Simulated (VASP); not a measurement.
Set up this calculation in VASP 6.6.1, as the native input.

| Quantity | Value |
| --- | --- |
| Task | single point |
| Functional | r2SCAN |
| Potentials or basis | VASP PAW PBE potentials, release 64 (Sb, Be, Sr_sv) |
| Cutoff | 660 eV |
| k mesh | 7 × 7 × 3 |
| Occupations | gaussian, width 0.0484 eV |
| Spin | no spin polarisation |
| Dipole correction | no |
| Further INCAR settings | ALGO = Normal; EDIFF = 1e-06; NBANDS = 26 |

The system is SrBeSb.

```xyz
6
Lattice="4.2172 0.0000 0.0000 -2.1086 3.6522 0.0000 0.0000 0.0000 9.6748" Properties=species:S:1:pos:R:3 pbc="T T T"
Sb    0.0000    2.4348    2.4187
Sb    2.1086    1.2174    7.2561
Be    0.0000    2.4348    7.2561
Be    2.1086    1.2174    2.4187
Sr    0.0000    0.0000    0.0000
Sr    0.0000    0.0000    4.8374
```

These files were run (other wordings do the same):

POSCAR

```
SrBeSb
1.0
    4.2171764832     -0.0000002751      0.0000000000
   -2.1085880034      3.6521821043      0.0000000000
    0.0000000000      0.0000000000      9.6748093417
Sb Be Sr
2 2 2
Direct
    0.3333333333      0.6666666667      0.2500000000
    0.6666666667      0.3333333333      0.7500000000
    0.3333333333      0.6666666667      0.7500000000
    0.6666666667      0.3333333333      0.2500000000
    0.0000000000      0.0000000000      0.0000000000
    0.0000000000      0.0000000000      0.5000000000
```

INCAR.step1

```
ALGO = Normal
EDIFF = 1E-5
ENCUT = 660
GGA = PE
GGA_COMPAT = False
ISMEAR = 0
LASPH = True
LCHARG = False
LREAL = False
LWAVE = True
NBANDS = 26
NELM = 120
PREC = Accurate
SIGMA = 0.0484
```

INCAR.step2

```
ALGO = Normal
EDIFF = 1E-6
ENCUT = 660
GGA_COMPAT = False
ISIF = 2
ISMEAR = 0
ISTART = 1
LASPH = True
LCHARG = False
LMIXTAU = True
LREAL = False
LWAVE = False
METAGGA = R2SCAN
NBANDS = 26
NELM = 120
PREC = Accurate
SIGMA = 0.0484
```

KPOINTS

```
k-points
0
Gamma
  7 7 3
```

Potentials or basis: VASP PAW PBE potentials, release 64 (Sb, Be, Sr_sv).

Run with:

```console
$ cat potpaw_PBE.64/Sb/POTCAR potpaw_PBE.64/Be/POTCAR potpaw_PBE.64/Sr_sv/POTCAR > POTCAR
$ cp INCAR.step1 INCAR
$ mpirun -np 1 vasp_std > vasp.out
$ cp INCAR.step2 INCAR
$ mpirun -np 1 vasp_std > vasp.out
```

It gave:

| Property | Result |
| --- | --- |
| Pressure | 0.3 GPa |
| Band gap on the k mesh | zero (bands 17 and 18 overlap by 0.95 eV) |

Caveat: the PAW data sets were made with another functional, which shifts forces and pressure a little; spin-orbit coupling is left out, which moves the levels of the heavy elements.

It took 6.1 min on 1 thread of Intel Xeon 8481C, with other jobs on the host, peak memory 0.41 GiB.
